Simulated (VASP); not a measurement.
Write the native input for VASP 6.6.1 that does the following.

```yaml
Task: single point
Functional: PBE
Potentials_or_basis: VASP PAW PBE potentials, release 64 (Mg, O)
Cutoff: 520 eV
k_mesh: 1 × 1 × 1
Occupations: fermi-dirac, width 0.01 eV
Spin: no spin polarisation
Dipole_correction: no
Further_INCAR_settings: LREAL = Auto; ALGO = Normal; EDIFF = 1e-06; NBANDS = 89
```

The structure of Mg16O17 (a cell with a defect) (O interstitial hop between voids) lies in POSCAR:

```
Mg16O17
1.0
   -4.2543812300      4.2543812300      4.2543812300
    4.2543812300     -4.2543812300      4.2543812300
    4.2543812300      4.2543812300     -4.2543812300
Mg O
16 17
Direct
   -0.0094504930      0.0146378513      0.0151321653
   -0.0080257265      0.2496813150      0.7502075690
   -0.0064603989      0.4847600364      0.4852261442
   -0.0079496872      0.7496740014      0.2501776269
    0.2584621454      0.0146038864      0.7502110947
    0.2417525474      0.2489085822      0.4999388595
    0.2416480669      0.4992660237      0.2493328507
    0.2585008114      0.7497159581      0.0151868148
    0.4920004548     -0.0000282062      0.4996859438
    0.4920618033      0.2496749686      0.2502124146
    0.4920500507      0.4992375824      0.0005468480
    0.4920475827      0.7496443848      0.7502005174
    0.7425701481      0.0001641837      0.2510734093
    0.7424583810      0.2504540478      0.0006543842
    0.7256408942      0.4849598305      0.7502035731
    0.7256054014      0.7496851663      0.4852069874
   -0.0079460439     -0.0016239729      0.5014941973
   -0.0080163244      0.2496494655      0.2501262681
   -0.0078999737      0.5010323205     -0.0011214322
    0.0892861922      0.7496101848      0.7502157958
    0.2407585133     -0.0016531194      0.2475729003
    0.2407429999      0.2470701245     -0.0010906404
    0.2484266084      0.4904115046      0.7502089793
    0.2484025156      0.7496563725      0.4908340102
    0.5077578579      0.0090377420      0.0095467467
    0.4919612011      0.2498134141      0.7501927607
    0.4763224992      0.4904048056      0.4909918475
    0.4920743786      0.7497136076      0.2502531960
    0.7355275258      0.0089439563      0.7501860617
    0.7434306728      0.2523591427      0.5015193479
    0.7433438211      0.5009864854      0.2527990422
    0.7355748888      0.7496693003      0.0094385053
    0.8950079446      0.7497858860      0.7501819483
```

These files were run (other wordings do the same):

INCAR

```
SYSTEM = Mg16O17
  PREC = Accurate
  ENCUT = 520
  EDIFF = 1E-6
  ISMEAR = -1
  SIGMA = 0.01
  LREAL = Auto
  LASPH = .TRUE.
  NELM = 120
  ALGO = Normal
  ISIF = 2
  LWAVE = .FALSE.
  LCHARG = .TRUE.
  GGA = PE
  LELF = .TRUE.
  LVHAR = .TRUE.
  NBANDS = 89
  GGA_COMPAT = .FALSE.
```

KPOINTS

```
Automatic mesh
0
G
  1 1 1
  0 0 0
```

Potentials or basis: VASP PAW PBE potentials, release 64 (Mg, O).

Command:

```sh
$ cat potpaw_PBE.64/Mg/POTCAR potpaw_PBE.64/O/POTCAR > POTCAR
$ mpirun -np 1 vasp_gam > vasp.out
```

It gave:

```yaml
Pressure: 6.0 GPa
Largest_force: 0.260 eV/Å
Band_gap_on_the_k_mesh: 4.45 eV
```

Caveat: the k points lie up to 1.04 Å⁻¹ apart.

Run time: 50 s on 1 thread of Intel(R) Xeon(R) 6975P-C (Granite Rapids) (shared host), peak memory 0.39 GiB.
